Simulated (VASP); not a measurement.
# Ge (I4_1/amd) in VASP: further runs

Ge is run at these levels: PBEsol; tasks: single point.

Program: VASP 6.6.1. These are calculated values, not measurements. Logs are shortened: lines on timing, memory, paths and dates and some standing lists are left out, and cuts for length are marked.

## Step 1: The cell of the first run

Symmetry: I4_1/amd, No. 141, tetragonal system. The conventional cell has a = 4.000 Å, b = 4.000 Å, c = 5.714 Å, α = 90.00°, β = 90.00°, γ = 90.00°. Within 3.2 Å of Ge (site symmetry -4m2) lie 4 Ge at 2.46 Å.

## Step 2: Single point, PBEsol (zz strain of +1 %)

File INCAR:

```
SYSTEM = Ge
PREC = Accurate
ENCUT = 520
EDIFF = 1E-6
ISMEAR = -1
SIGMA = 0.05
LREAL = .FALSE.
LASPH = .TRUE.
NELM = 60
ALGO = Normal
ISIF = 2
LWAVE = .FALSE.
LCHARG = .FALSE.
GGA = PS
NBANDS = 21
```

File KPOINTS:

```
regular mesh
0
G
  11 11 11
  0 0 0
```

File POSCAR:

```
Ge
1.0
    0.0000000000      2.8287700000      2.8570577000
    2.8287700000      0.0000000000      2.8570577000
    2.8287700000      2.8287700000      0.0000000000
Ge
2
Direct
    0.5000000000      0.5000000000      0.5000000000
    0.7500000000      0.7500000000      0.7500000000
```

Potentials or basis: VASP PAW PBE potentials, release 64 (Ge_d).

Started as:

```bash
cat potpaw_PBE.64/Ge_d/POTCAR > POTCAR
mpirun -np 1 vasp_std > vasp.out
```

OUTCAR:

```text
SYSTEM = Ge
   PREC = Accurate
   ENCUT = 520
   EDIFF = 1E-6
   ISMEAR = -1
   LREAL = .FALSE.
   LASPH = .TRUE.
   NELM = 60
   ISIF = 2
   GGA = PS

 ion  position               nearest neighbor table
   1  0.500  0.500  0.500-   2 2.46   2 2.46   2 2.46   2 2.46
   2  0.750  0.750  0.750-   1 2.46   1 2.46   1 2.46   1 2.46

  LATTYP: Found a body centered tetragonal cell.
 ALAT       =     4.0004848988
 C/A-ratio  =     1.4283556980

  Lattice vectors:

 A1 = (  -2.8287700000,   0.0000000000,   2.8570577000)
 A2 = (   2.8287700000,   0.0000000000,   2.8570577000)
 A3 = (   0.0000000000,   2.8287700000,  -2.8570577000)

Analysis of symmetry for initial positions (statically):
=====================================================================
 Subroutine PRICEL returns:
 Original cell was already a primitive cell.

 Routine SETGRP: Setting up the symmetry group for a
 body centered tetragonal supercell.

 Subroutine GETGRP returns: Found 16 space group operations
 (whereof  8 operations were pure point group operations)
 out of a pool of 16 trial point group operations.

The static configuration has the point symmetry D_2d.
 The point group associated with its full space group is D_4h.

Analysis of symmetry for dynamics (positions and initial velocities):
=====================================================================
 Subroutine PRICEL returns:
 Original cell was already a primitive cell.

 Routine SETGRP: Setting up the symmetry group for a
 body centered tetragonal supercell.

 Subroutine GETGRP returns: Found 16 space group operations
 (whereof  8 operations were pure point group operations)
 out of a pool of 16 trial point group operations.

The dynamic configuration has the point symmetry D_2d.
 The point group associated with its full space group is D_4h.

 Subroutine INISYM returns: Found 16 space group operations
 (whereof  8 operations are pure point group operations),
 and found     1 'primitive' translations

----------------------------------------------------------------------------------------

                                     Primitive cell

  volume of cell :      45.7240

  direct lattice vectors                    reciprocal lattice vectors
     0.000000000  2.828770000  2.857057700    -0.176755268  0.176755268  0.175005216
[... 80 lines left out ...]
   ISPIN  =      1    spin polarized calculation?
   LNONCOLLINEAR =      F non collinear calculations
   LSORBIT =      F    spin-orbit coupling
   LASPH  =      T    aspherical Exc in radial PAW
   ENCUT  =  520.0 eV  38.22 Ry    6.18 a.u.   7.48  7.48  7.44*2*pi/ulx,y,z
   NELM   =     60;   NELMIN=  2; NELMDL= -5     # of ELM steps
   EDIFF  = 0.1E-05   stopping-criterion for ELM
   LREAL  =      F    real-space projection
   EDIFFG = 0.1E-04   stopping-criterion for IOM
   NSW    =      0    number of steps for IOM
   IBRION =     -1    ionic relax: 0-MD 1-quasi-New 2-CG
   NFREE  =      0    steps in history (QN), initial steepest desc. (CG)
   ISIF   =      2    stress and relaxation
   ISYM   =      2    0-nonsym 1-usesym 2-fastsym
   POTIM  = 0.5000    time-step for ionic-motion
   TEBEG  =    0.0;   TEEND  =   0.0 temperature during run
   PSTRESS=    0.0 pullay stress
   NELECT =      28.0000    total number of electrons
   NUPDOWN=      -1.0000    fix difference up-down
   EMIN   =  10.00;   EMAX   =-10.00  energy-range for DOS
   EFERMI =   0.00;   METHOD = LEGACY
   ISMEAR =    -1;   SIGMA  =   0.05  broadening in eV -4-tet -1-fermi 0-gaus
   EFERMI_NEDOS =   21; number of points for ismear=-14 and -15
   IALGO  =     38    algorithm
   IMIX   =      4    mixing-type and parameters
     AMIX     =   0.40;   BMIX     =  1.00
     AMIX_MAG =   1.60;   BMIX_MAG =  1.00
  volume/ion in A,a.u.               =      22.86       154.28
  Fermi-wavevector in a.u.,A,eV,Ry     =   1.390207  2.627110 26.295640  1.932675
  Thomas-Fermi vector in A             =   2.514164
   LORBIT       =      0    0 simple, 1 ext, 2 COOP (PROOUT), +10 PAW based schemes
   GGA     = PS    functional components
   LHFCALC =     F    Hartree Fock is set to
   AEXX    =    0.0000 exact exchange contribution
   IVDW    =     0    specifies the selected vdW correction
   LEPSILON=     F    determine dielectric tensor
   LRPA    =     F    only Hartree local field effects (RPA)
 non-spin polarized calculation
  energy-cutoff  :      520.00
  volume of cell :       45.72
 maximum number of plane-waves:      1255
 NGX is ok and might be reduce to    30

 number of electron      28.0000016 magnetization

 Free energy of the ion-electron system (eV)
  ---------------------------------------------------
  ext. energy  EPLUGINS =         0.00000000
  ---------------------------------------------------
  free energy    TOTEN  =        -9.87238562 eV

  energy without entropy =       -9.87176972  energy(sigma->0) =       -9.87207767

 E-fermi :   4.7758     XC(G=0): -10.0824

 val. band max:        4.7150259490   @ k =   0.0000   0.0000   0.0000
 cond. band min:       4.7923818707   @ k =   0.0000   0.0000   0.0000
 fundamental gap:      0.0773559217
 Fermi energy:         4.7758047770

 k-point     1 :       0.0000    0.0000    0.0000
  band No.  band energies     occupation
      1     -19.9823      2.00000
      2     -19.9823      2.00000
      3     -19.9800      2.00000
      4     -19.9461      2.00000
      5     -19.9453      2.00000
      6     -19.7417      2.00000
[... 565 lines left out ...]
     20      14.1812      0.00000
     21      14.5210      0.00000

 [... further k-points ...]

------------------------ aborting loop because EDIFF is reached ----------------------------------------

  FORCE on cell =-STRESS in cart. coord.  units (eV):
  Direction    XX          YY          ZZ          XY          YZ          ZX
  --------------------------------------------------------------------------------------
  -------------------------------------------------------------------------------------
  Total       -0.0545960     -0.0545960     -0.2561992      0.0000000      0.0000000      0.0000000
  in kB       -1.9130547     -1.9130547     -8.9772664      0.0000000      0.0000000      0.0000000
  external PRESSURE =      -4.2677919 kB  Pullay stress =       0.0000000 kB

 VOLUME and BASIS-vectors are now :
 -----------------------------------------------------------------------------
  energy-cutoff  :      520.00
  volume of cell :       45.72
      direct lattice vectors                 reciprocal lattice vectors
     0.000000000  2.828770000  2.857057700    -0.176755268  0.176755268  0.175005216
     2.828770000  0.000000000  2.857057700     0.176755268 -0.176755268  0.175005216
     2.828770000  2.828770000  0.000000000     0.176755268  0.176755268 -0.175005216

 POSITION                                       TOTAL-FORCE (eV/Angst)
 -----------------------------------------------------------------------------------
      2.82877      2.82877      2.85706        -0.000000     -0.000000     -0.000000
      4.24315      4.24315      4.28559         0.000000      0.000000      0.000000
 -----------------------------------------------------------------------------------
    total drift:                                0.000000     -0.000000      0.000000

  FREE ENERGIE OF THE ION-ELECTRON SYSTEM (eV)
  ---------------------------------------------------
  free  energy   TOTEN  =        -9.8723856225 eV

  energy  without entropy=       -9.8717697192  energy(sigma->0) =       -9.87207767
```

OSZICAR:

```text
N       E                     dE             d eps       ncg     rms          rms(c)
DAV:   1     0.191360353189E+03    0.19136E+03   -0.14607E+04  5890   0.362E+03
DAV:   2     0.178031154935E+02   -0.17356E+03   -0.16796E+03  5317   0.609E+02
DAV:   3    -0.910544385119E+01   -0.26909E+02   -0.26736E+02  6105   0.143E+02
DAV:   4    -0.100056168486E+02   -0.90017E+00   -0.89971E+00  5950   0.308E+01
DAV:   5    -0.100203148817E+02   -0.14698E-01   -0.14698E-01  6122   0.437E+00    0.322E+00
DAV:   6    -0.991951632986E+01    0.10080E+00   -0.35409E-02  7104   0.227E+00    0.183E+00
DAV:   7    -0.987128530937E+01    0.48231E-01   -0.57494E-02  5787   0.241E+00    0.157E-01
DAV:   8    -0.987226904721E+01   -0.98374E-03   -0.66529E-03  6088   0.114E+00    0.500E-02
DAV:   9    -0.987236791633E+01   -0.98869E-04   -0.23704E-04  6230   0.222E-01    0.117E-02
DAV:  10    -0.987238463321E+01   -0.16717E-04   -0.21842E-05  6437   0.374E-02    0.543E-03
DAV:  11    -0.987238562253E+01   -0.98932E-06   -0.53515E-06  7260   0.375E-02
   1 F= -.98723856E+01 E0= -.98720777E+01  d E =-.615903E-03
```

stdout:

```text
POSCAR found type information on POSCAR Ge
 POSCAR found :  1 types and       2 ions
 scaLAPACK will be used
 -----------------------------------------------------------------------------
|                                                                             |
|                                                                             |
|     You enforced a specific xc type in the INCAR file but a different       |
|     I HOPE YOU KNOW WHAT YOU ARE DOING!                                     |
|                                                                             |
 -----------------------------------------------------------------------------

 LDA part: xc-table for (Slater+PW92), standard interpolation
 POSCAR, INCAR and KPOINTS ok, starting setup
 FFT: planning ... GRIDC
 FFT: planning ... GRID_SOFT
 FFT: planning ... GRID
 WAVECAR not read
 entering main loop
```

Run time: 57 s. Hardware: 1 thread of Intel Xeon Platinum 8488C (Sapphire Rapids), shared host; peak memory 0.23 GiB.

Results:

* Free energy: -9.8724 eV
* Pressure: -0.4 GPa
* Band gap on the k mesh: zero (filled and empty bands touch)

Stress tensor (GPa, compression positive):
```
-0.19  0.00  0.00
 0.00 -0.19  0.00
 0.00  0.00 -0.90
```

Levels at points of the mesh, in eV from the Fermi level:
| k point | band 10 | band 11 | band 12 | band 13 | band 14 | band 15 | band 16 | band 17 | band 18 | band 19 |
| --- | --- | --- | --- | --- | --- | --- | --- | --- | --- | --- |
| (0.00, 0.00, 0.00) | -24.50 | -12.73 | -0.11 | -0.06 | 0.02 | 0.02 | 2.50 | 2.50 | 2.55 | 6.19 |

Caveat: the cell differs from its parent crystal (zz strain of +1 %); semilocal functionals underestimate gaps, and a narrow one can read as zero; the PAW data sets were made with another functional, which shifts forces and pressure a little.

## Step 3: Single point, PBEsol (zz strain of +2 %)

File INCAR:

```
SYSTEM = Ge
PREC = Accurate ; ENCUT = 520
EDIFF = 1E-7 ; ISMEAR = -1
SIGMA = 0.05 ; LREAL = .FALSE.
LASPH = .TRUE. ; NELM = 80
ALGO = Normal ; ISIF = 2
LWAVE = .FALSE. ; LCHARG = .FALSE.
GGA = PS ; NBANDS = 21
```

File KPOINTS:

```
Automatic mesh
0
G
  11 11 11
  0 0 0
```

File POSCAR:

```
Ge
1.0
    0.0000000000      2.8287700000      2.8853454000
    2.8287700000      0.0000000000      2.8853454000
    2.8287700000      2.8287700000      0.0000000000
Ge
2
Direct
    0.5000000000      0.5000000000      0.5000000000
    0.7500000000      0.7500000000      0.7500000000
```

Potentials or basis: VASP PAW PBE potentials, release 64 (Ge_d).

Started as:

```bash
cat potpaw_PBE.64/Ge_d/POTCAR > POTCAR
mpirun -np 1 vasp_std > vasp.out
```

Wall time 69 s (1 thread of Intel Xeon Platinum 8488C (Sapphire Rapids), shared host); peak memory 0.23 GiB.

Results (log left out):

- Free energy: -9.8693 eV
- Pressure: -0.8 GPa
- Band gap on the k mesh: zero (filled and empty bands touch)

Stress tensor (GPa, compression positive):
```
-0.28  0.00  0.00
 0.00 -0.28  0.00
 0.00  0.00 -1.70
```

Levels at points of the mesh, in eV from the Fermi level:
```tsv
k point	band 11	band 12	band 13	band 14	band 15	band 16	band 17	band 18
(0.00, 0.00, 0.00)	-12.65	-0.19	-0.10	0.05	0.05	2.50	2.50	2.59
```

Caveat: the cell differs from its parent crystal (zz strain of +2 %); semilocal functionals underestimate gaps, and a narrow one can read as zero; the PAW data sets were made with another functional, which shifts forces and pressure a little.

## Step 4: Single point, PBEsol (equal xx and yy strain of +1 %)

File INCAR:

```
SYSTEM = Ge
  PREC = Accurate
  ENCUT = 520
  EDIFF = 1E-7
  ISMEAR = -1
  SIGMA = 0.05
  LREAL = .FALSE.
  LASPH = .TRUE.
  NELM = 100
  ALGO = Normal
  ISIF = 2
  LWAVE = .FALSE.
  LCHARG = .TRUE.
  GGA = PS
  LELF = .TRUE.
  LVHAR = .TRUE.
  NBANDS = 21
```

File KPOINTS:

```
regular mesh
0
G
  11 11 11
  0 0 0
```

File POSCAR:

```
Ge
1.0
    0.0000000000      2.8570577000      2.8287700000
    2.8570577000      0.0000000000      2.8287700000
    2.8570577000      2.8570577000      0.0000000000
Ge
2
Direct
    0.5000000000      0.5000000000      0.5000000000
    0.7500000000      0.7500000000      0.7500000000
```

Started as:

```bash
cat potpaw_PBE.64/Ge_d/POTCAR > POTCAR
mpirun -np 1 vasp_std > vasp.out
```

It took 69 s on 1 thread of Intel Xeon Platinum 8488C (Sapphire Rapids), shared host; peak memory 0.23 GiB.

Results (log left out):

```
Free energy            : -9.8713 eV
Pressure               : -0.8 GPa
Band gap on the k mesh : 0.08 eV
```

Stress tensor (GPa, compression positive):
```
-0.98  0.00  0.00
 0.00 -0.98  0.00
 0.00  0.00 -0.31
```

Levels at points of the mesh, in eV from the valence-band top:
```
           k point  band 10  band 11  band 12  band 13  band 14  band 15  band 16  band 17  band 18  band 19
(0.00, 0.00, 0.00)   -24.46   -12.62    -0.16     0.00     0.00     0.08     2.52     2.56     2.56     6.20
```

Caveat: the cell differs from its parent crystal (equal xx and yy strain of +1 %); the PAW data sets were made with another functional, which shifts forces and pressure a little. A k mesh can miss the band edges.

## Step 5: Summary

```tsv
cell	gap on the mesh (eV)	pressure (GPa)
a = 4.021, b = 4.021, c = 4.000 Å, angles 60.2, 60.2, 59.7°, 2 atoms	none	-0.4
a = 4.041, b = 4.041, c = 4.000 Å, angles 60.3, 60.3, 59.3°, 2 atoms	none	-0.8
a = 4.021, b = 4.021, c = 4.040 Å, angles 59.8, 59.8, 60.3°, 2 atoms	0.08	-0.8
```

Alike in all rows: task single point; level PBEsol; potentials or basis VASP PAW PBE potentials, release 64 (Ge_d); no spin polarisation; k mesh 11 × 11 × 11; cutoff (eV) 520; smearing fermi-dirac 0.05 eV.

Caveats: the PAW data sets were made with another functional, which shifts forces and pressure a little; semilocal functionals underestimate gaps, and a narrow one can read as zero (at least some runs).

Total energies depend on the potentials used, so only differences within one code and one set of settings carry meaning.

The gap in the log of VASP goes by the Fermi energy; the results here count the filled bands.